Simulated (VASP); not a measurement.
# Al (P6/mmm) in VASP: further runs

The runs below take Al through single point, with BLYP.

Everything below comes from runs of VASP 6.6.1. Logs are shortened: lines on timing, memory, paths and dates and some standing lists are left out, and cuts for length are marked.

## 1. The cell of the first run

Symmetry: P6/mmm, No. 191, hexagonal system. Conventional cell: a = 4.612 Å, b = 4.612 Å, c = 2.892 Å, α = 90.00°, β = 90.00°, γ = 120.00°. Al (site symmetry 6/mmm) has 14 Al at 2.89 to 3.03 Å within 3.8 Å. Within 3.5 Å of Al (site symmetry -6m2) lie 11 Al at 2.66 to 3.03 Å.

## 2. Single point, BLYP (volume scaled by 0.96)

INCAR reads:

```
PREC = Accurate
ENCUT = 520
EDIFF = 1E-6
ISMEAR = -1
SIGMA = 0.1
LREAL = False
LASPH = True
NELM = 60
ALGO = Normal
ISIF = 2
LWAVE = False
LCHARG = False
GGA = B5
ALDAX = 1.0
AGGAX = 1.0
AGGAC = 1.0
ALDAC = 0.0
NBANDS = 12
```

KPOINTS reads:

```
Automatic mesh
0
Gamma
  9 9 12
```

POSCAR reads:

```
Al
1.0
    4.6118920914      0.0000000000      0.0000000000
   -2.3059460457      3.9940157107      0.0000000000
    0.0000000000      0.0000000000      2.8916323444
Al
3
Direct
    0.0000000000      1.0000000000      0.0000000000
    0.3333333333      0.6666666667      0.5000000000
    0.6666666667      0.3333333333      0.5000000000
```

Potentials or basis: VASP PAW PBE potentials, release 64 (Al).

Started as:

```bash
$ cat potpaw_PBE.64/Al/POTCAR > POTCAR
$ mpirun -np 1 vasp_std > vasp.out
```

OUTCAR:

```text
PREC = Accurate
   ENCUT = 520
   EDIFF = 1E-6
   ISMEAR = -1
   LREAL = False
   LASPH = True
   NELM = 60
   ISIF = 2
   GGA = B5

 ion  position               nearest neighbor table
   1  0.000  0.000  0.000-   2 3.03   3 3.03   2 3.03   3 3.03   3 3.03   3 3.03   2 3.03   2 3.03
                             3 3.03   3 3.03   2 3.03   2 3.03
   2  0.333  0.667  0.500-   3 2.66   3 2.66   3 2.66   1 3.03   1 3.03   1 3.03   1 3.03   1 3.03
                             1 3.03
   3  0.667  0.333  0.500-   2 2.66   2 2.66   2 2.66   1 3.03   1 3.03   1 3.03   1 3.03   1 3.03
                             1 3.03

  LATTYP: Found a hexagonal cell.
 ALAT       =     4.6118920914
 C/A-ratio  =     0.6269947967

  Lattice vectors:

 A1 = (   4.6118920914,   0.0000000000,   0.0000000000)
 A2 = (  -2.3059460457,   3.9940157107,   0.0000000000)
 A3 = (   0.0000000000,   0.0000000000,   2.8916323444)

Analysis of symmetry for initial positions (statically):
=====================================================================
 Subroutine PRICEL returns:
 Original cell was already a primitive cell.

 Routine SETGRP: Setting up the symmetry group for a
 hexagonal supercell.

 Subroutine GETGRP returns: Found 24 space group operations
 (whereof 24 operations were pure point group operations)
 out of a pool of 24 trial point group operations.

The static configuration has the point symmetry D_6h.

Analysis of symmetry for dynamics (positions and initial velocities):
=====================================================================
 Subroutine PRICEL returns:
 Original cell was already a primitive cell.

 Routine SETGRP: Setting up the symmetry group for a
 hexagonal supercell.

 Subroutine GETGRP returns: Found 24 space group operations
 (whereof 24 operations were pure point group operations)
 out of a pool of 24 trial point group operations.

The dynamic configuration has the point symmetry D_6h.

 Subroutine INISYM returns: Found 24 space group operations
 (whereof 24 operations are pure point group operations),
 and found     1 'primitive' translations

----------------------------------------------------------------------------------------

                                     Primitive cell

  volume of cell :      53.2638

  direct lattice vectors                    reciprocal lattice vectors
     4.611892091  0.000000000  0.000000000     0.216830745  0.125187289  0.000000000
    -2.305946046  3.994015711  0.000000000     0.000000000  0.250374578  0.000000000
     0.000000000  0.000000000  2.891632344     0.000000000  0.000000000  0.345825430

[... 92 lines left out ...]
   ISYM   =      2    0-nonsym 1-usesym 2-fastsym
   POTIM  = 0.5000    time-step for ionic-motion
   TEBEG  =    0.0;   TEEND  =   0.0 temperature during run
   PSTRESS=    0.0 pullay stress
   NELECT =       9.0000    total number of electrons
   NUPDOWN=      -1.0000    fix difference up-down
   EMIN   =  10.00;   EMAX   =-10.00  energy-range for DOS
   EFERMI =   0.00;   METHOD = LEGACY
   ISMEAR =    -1;   SIGMA  =   0.10  broadening in eV -4-tet -1-fermi 0-gaus
   EFERMI_NEDOS =   21; number of points for ismear=-14 and -15
   IALGO  =     38    algorithm
   IMIX   =      4    mixing-type and parameters
     AMIX     =   0.40;   BMIX     =  1.00
     AMIX_MAG =   1.60;   BMIX_MAG =  1.00
  volume/ion in A,a.u.               =      17.75       119.81
  Fermi-wavevector in a.u.,A,eV,Ry     =   0.905062  1.710319 11.145039  0.819137
  Thomas-Fermi vector in A             =   2.028584
   LORBIT       =      0    0 simple, 1 ext, 2 COOP (PROOUT), +10 PAW based schemes
   GGA     = B5    functional components
   LHFCALC =     F    Hartree Fock is set to
   AEXX    =    0.0000 exact exchange contribution
   IVDW    =     0    specifies the selected vdW correction
   LEPSILON=     F    determine dielectric tensor
   LRPA    =     F    only Hartree local field effects (RPA)
 non-spin polarized calculation
  energy-cutoff  :      520.00
  volume of cell :       53.26
 maximum number of plane-waves:      1462
 NGX is ok and might be reduce to    36
   NGX = 17   NGY = 17   NGZ = 11

 number of electron       9.0000000 magnetization

 Free energy of the ion-electron system (eV)
  ---------------------------------------------------
  ext. energy  EPLUGINS =         0.00000000
  ---------------------------------------------------
  free energy    TOTEN  =        -7.85409935 eV

  energy without entropy =       -7.80813405  energy(sigma->0) =       -7.83111670

 E-fermi :   7.6473     XC(G=0):  -9.3915

 val. band max:        7.6321857251   @ k =   0.2222   0.0000   0.4167
 cond. band min:       7.6703305494   @ k =   0.3333   0.3333   0.3333
 fundamental gap:      0.0381448243
 Fermi energy:         7.6472619281

 k-point     1 :       0.0000    0.0000    0.0000
  band No.  band energies     occupation
      1      -2.8983      2.00000
      2       5.8743      2.00000
      3       5.8743      2.00000
      4       6.0039      2.00000
      5       6.0039      2.00000
      6       6.4015      1.99999
      7       6.5260      1.99997
      8      13.3782      0.00000
      9      14.5290      0.00000
     10      20.6525      0.00000
     11      20.7862      0.00000
     12      20.9754      0.00000
[... 331 lines left out ...]
 k-point    24 :       0.3333    0.3333    0.0833
  band No.  band energies     occupation
      1       0.2544      2.00000
      2       0.2932      2.00000
      3       0.2932      2.00000
      4       8.9271      0.00001
      5       9.1928      0.00000
      6       9.1928      0.00000
      7      13.8654      0.00000
      8      13.8654      0.00000
      9      14.1166      0.00000
     10      16.9383      0.00000
     11      16.9383      0.00000
     12      17.2831      0.00000

 [... further k-points ...]
[... 5 lines left out ...]
  --------------------------------------------------------------------------------------
  -------------------------------------------------------------------------------------
  Total        0.8977167      0.8977167      0.4587102      0.0000000      0.0000000      0.0000000
  in kB       27.0033674     27.0033674     13.7980268      0.0000000      0.0000000      0.0000000
  external PRESSURE =      22.6015872 kB  Pullay stress =       0.0000000 kB

 VOLUME and BASIS-vectors are now :
 -----------------------------------------------------------------------------
  energy-cutoff  :      520.00
  volume of cell :       53.26
      direct lattice vectors                 reciprocal lattice vectors
     4.611892091  0.000000000  0.000000000     0.216830745  0.125187289  0.000000000
    -2.305946046  3.994015711  0.000000000     0.000000000  0.250374578  0.000000000
     0.000000000  0.000000000  2.891632344     0.000000000  0.000000000  0.345825430

 POSITION                                       TOTAL-FORCE (eV/Angst)
 -----------------------------------------------------------------------------------
      0.00000      0.00000      0.00000        -0.000000      0.000000      0.000000
     -0.00000      2.66268      1.44582        -0.000000      0.000000      0.000000
      2.30595      1.33134      1.44582         0.000000      0.000000     -0.000000
 -----------------------------------------------------------------------------------
    total drift:                               -0.000000      0.000000     -0.000000

  FREE ENERGIE OF THE ION-ELECTRON SYSTEM (eV)
  ---------------------------------------------------
  free  energy   TOTEN  =        -7.8540993473 eV

  energy  without entropy=       -7.8081340515  energy(sigma->0) =       -7.83111670
```

stdout:

```text
POSCAR found type information on POSCAR Al
 POSCAR found :  1 types and       3 ions
 scaLAPACK will be used
 -----------------------------------------------------------------------------
|                                                                             |
|                                                                             |
|     You enforced a specific xc type in the INCAR file but a different       |
|     I HOPE YOU KNOW WHAT YOU ARE DOING!                                     |
|                                                                             |
 -----------------------------------------------------------------------------

 LDA part: xc-table for (Slater(with rela. corr.)+VWN5), standard interpolation
 POSCAR, INCAR and KPOINTS ok, starting setup
 FFT: planning ... GRIDC
 FFT: planning ... GRID_SOFT
 FFT: planning ... GRID
 WAVECAR not read
 entering main loop
```

Run time: 34 s. Hardware: 1 thread of Intel Xeon 6975P-C, shared host; peak memory 0.19 GiB.

What came out:

```
Free energy : -7.8541 eV
Pressure    : 2.3 GPa
```

Stress tensor (GPa, compression positive):
```
2.70 0.00 0.00
0.00 2.70 0.00
0.00 0.00 1.38
```

Levels at points of the mesh, in eV from the Fermi level:
```
           k point  band 1  band 2  band 3  band 4  band 5  band 6  band 7  band 8
(0.00, 0.00, 0.00)  -10.55   -1.77   -1.77   -1.64   -1.64   -1.25   -1.12    5.73
(0.00, 0.00, 0.50)   -6.57   -5.78    1.25    1.25    2.10    2.35    2.35    2.42
```

Caveat: the cell differs from its parent crystal (volume scaled by 0.96); the PAW data sets were made with another functional, which shifts forces and pressure a little.

## 3. Single point, BLYP

This run uses another cell than the first one, of 18.49 Å³/atom, 1.042 times its volume.

INCAR reads:

```
  AGGAC = 1.0
  AGGAX = 1.0
  ALDAC = 0.0
  ALDAX = 1.0
  ALGO = Normal
  EDIFF = 1E-6
  ENCUT = 520
  GGA = B5
  ISIF = 2
  ISMEAR = -1
  LASPH = True
  LCHARG = False
  LREAL = False
  LWAVE = False
  NBANDS = 12
  NELM = 80
  PREC = Accurate
  SIGMA = 0.1
```

KPOINTS reads:

```
k-points
0
Gamma
  9 9 12
```

POSCAR reads:

```
Al
1.0
    4.6750765470      0.0000000000      0.0000000000
   -2.3375382735      4.0487350543      0.0000000000
    0.0000000000      0.0000000000      2.9312486692
Al
3
Direct
    0.0000000000      1.0000000000      0.0000000000
    0.3333333333      0.6666666667      0.5000000000
    0.6666666667      0.3333333333      0.5000000000
```

Potentials or basis: VASP PAW PBE potentials, release 64 (Al).

Started as:

```bash
$ cat potpaw_PBE.64/Al/POTCAR > POTCAR
$ mpirun -np 1 vasp_std > vasp.out
```

OUTCAR:

```text
EDIFF = 1E-6
   ENCUT = 520
   GGA = B5
   ISIF = 2
   ISMEAR = -1
   LASPH = True
   LREAL = False
   NELM = 80
   PREC = Accurate

 ion  position               nearest neighbor table
   1  0.000  0.000  0.000-   2 3.07   3 3.07   2 3.07   3 3.07   2 3.07   2 3.07   3 3.07   3 3.07
                             3 3.07   3 3.07   2 3.07   2 3.07
   2  0.333  0.667  0.500-   3 2.70   3 2.70   3 2.70   1 3.07   1 3.07   1 3.07   1 3.07   1 3.07
                             1 3.07
   3  0.667  0.333  0.500-   2 2.70   2 2.70   2 2.70   1 3.07   1 3.07   1 3.07   1 3.07   1 3.07
                             1 3.07

  LATTYP: Found a hexagonal cell.
 ALAT       =     4.6750765470
 C/A-ratio  =     0.6269947967

  Lattice vectors:

 A1 = (   4.6750765470,   0.0000000000,   0.0000000000)
 A2 = (  -2.3375382735,   4.0487350543,   0.0000000000)
 A3 = (   0.0000000000,   0.0000000000,   2.9312486692)

Analysis of symmetry for initial positions (statically):
=====================================================================
 Subroutine PRICEL returns:
 Original cell was already a primitive cell.

 Routine SETGRP: Setting up the symmetry group for a
 hexagonal supercell.

 Subroutine GETGRP returns: Found 24 space group operations
 (whereof 24 operations were pure point group operations)
 out of a pool of 24 trial point group operations.

The static configuration has the point symmetry D_6h.

Analysis of symmetry for dynamics (positions and initial velocities):
=====================================================================
 Subroutine PRICEL returns:
 Original cell was already a primitive cell.

 Routine SETGRP: Setting up the symmetry group for a
 hexagonal supercell.

 Subroutine GETGRP returns: Found 24 space group operations
 (whereof 24 operations were pure point group operations)
 out of a pool of 24 trial point group operations.

The dynamic configuration has the point symmetry D_6h.

 Subroutine INISYM returns: Found 24 space group operations
[... 123 lines left out ...]
   LORBIT       =      0    0 simple, 1 ext, 2 COOP (PROOUT), +10 PAW based schemes
   GGA     = B5    functional components
   LHFCALC =     F    Hartree Fock is set to
   AEXX    =    0.0000 exact exchange contribution
   IVDW    =     0    specifies the selected vdW correction
   LEPSILON=     F    determine dielectric tensor
   LRPA    =     F    only Hartree local field effects (RPA)
 non-spin polarized calculation
  energy-cutoff  :      520.00
  volume of cell :       55.48
 maximum number of plane-waves:      1517
 NGX is ok and might be reduce to    36
   NGX = 17   NGY = 17   NGZ = 11

 number of electron       9.0000000 magnetization

 Free energy of the ion-electron system (eV)
  ---------------------------------------------------
  ext. energy  EPLUGINS =         0.00000000
  ---------------------------------------------------
  free energy    TOTEN  =        -7.86986117 eV

  energy without entropy =       -7.82349363  energy(sigma->0) =       -7.84667740

 E-fermi :   7.2408     XC(G=0):  -9.2420

 val. band max:        7.2235824696   @ k =   0.3333   0.2222   0.1667
 cond. band min:       7.2779763712   @ k =   0.2222   0.1111   0.3333
 fundamental gap:      0.0543939016
 Fermi energy:         7.2407860921

 k-point     1 :       0.0000    0.0000    0.0000
  band No.  band energies     occupation
      1      -3.0291      2.00000
      2       5.5686      2.00000
      3       5.5686      2.00000
      4       5.7048      2.00000
      5       5.7048      2.00000
      6       5.8986      2.00000
      7       6.0271      1.99999
      8      12.7910      0.00000
      9      13.9958      0.00000
     10      19.7156      0.00000
     11      19.8457      0.00000
     12      20.2347      0.00000
[... 331 lines left out ...]
 k-point    24 :       0.3333    0.3333    0.0833
  band No.  band energies     occupation
      1       0.0430      2.00000
      2       0.0764      2.00000
      3       0.0764      2.00000
      4       8.4789      0.00001
      5       8.7544      0.00000
      6       8.7544      0.00000
      7      13.2989      0.00000
      8      13.2989      0.00000
      9      13.5516      0.00000
     10      16.2325      0.00000
     11      16.2325      0.00000
     12      16.5738      0.00000

 [... further k-points ...]
[... 5 lines left out ...]
  --------------------------------------------------------------------------------------
  -------------------------------------------------------------------------------------
  Total        0.1436219      0.1436219     -0.1951656      0.0000000     -0.0000000      0.0000000
  in kB        4.1473482      4.1473482     -5.6357667      0.0000000     -0.0000000      0.0000000
  external PRESSURE =       0.8863099 kB  Pullay stress =       0.0000000 kB

 VOLUME and BASIS-vectors are now :
 -----------------------------------------------------------------------------
  energy-cutoff  :      520.00
  volume of cell :       55.48
      direct lattice vectors                 reciprocal lattice vectors
     4.675076547  0.000000000  0.000000000     0.213900241  0.123495362  0.000000000
    -2.337538273  4.048735054  0.000000000     0.000000000  0.246990723  0.000000000
     0.000000000  0.000000000  2.931248669     0.000000000  0.000000000  0.341151541

 POSITION                                       TOTAL-FORCE (eV/Angst)
 -----------------------------------------------------------------------------------
      0.00000      0.00000      0.00000         0.000000      0.000000      0.000000
     -0.00000      2.69916      1.46562        -0.000000     -0.000000      0.000000
      2.33754      1.34958      1.46562        -0.000000      0.000000      0.000000
 -----------------------------------------------------------------------------------
    total drift:                               -0.000000     -0.000000     -0.000000

  FREE ENERGIE OF THE ION-ELECTRON SYSTEM (eV)
  ---------------------------------------------------
  free  energy   TOTEN  =        -7.8698611686 eV

  energy  without entropy=       -7.8234936325  energy(sigma->0) =       -7.84667740
```

OSZICAR:

```text
N       E                     dE             d eps       ncg     rms          rms(c)
DAV:   1     0.490113463884E+01    0.49011E+01   -0.28014E+03  2016   0.517E+02
DAV:   2    -0.751451172611E+01   -0.12416E+02   -0.11866E+02  2552   0.718E+01
DAV:   3    -0.789023111528E+01   -0.37572E+00   -0.37206E+00  2652   0.985E+00
DAV:   4    -0.789314280292E+01   -0.29117E-02   -0.29112E-02  2340   0.108E+00
DAV:   5    -0.789318300384E+01   -0.40201E-04   -0.40200E-04  2544   0.132E-01    0.128E+00
DAV:   6    -0.787622918565E+01    0.16954E-01   -0.17012E-02  2428   0.604E-01    0.786E-01
DAV:   7    -0.786986514472E+01    0.63640E-02   -0.20385E-02  2436   0.775E-01    0.136E-01
DAV:   8    -0.786982119496E+01    0.43950E-04   -0.16624E-03  2428   0.207E-01    0.611E-02
DAV:   9    -0.786985668197E+01   -0.35487E-04   -0.12690E-04  2496   0.681E-02    0.188E-02
DAV:  10    -0.786986074523E+01   -0.40633E-05   -0.61526E-06  2484   0.157E-02    0.646E-03
DAV:  11    -0.786986116863E+01   -0.42341E-06   -0.62951E-07  1460   0.532E-03
   1 F= -.78698612E+01 E0= -.78466774E+01  d E =-.463675E-01
```

Wall time 29 s (1 thread of Intel Xeon 6975P-C, shared host); peak memory 0.19 GiB.

What came out:

```yaml
Free_energy: -7.8699 eV
Pressure: 0.1 GPa
```

Stress tensor (GPa, compression positive):
```
 0.41  0.00  0.00
 0.00  0.41  0.00
 0.00  0.00 -0.56
```

Caveat: the PAW data sets were made with another functional, which shifts forces and pressure a little.

[end of part 1 of 2]
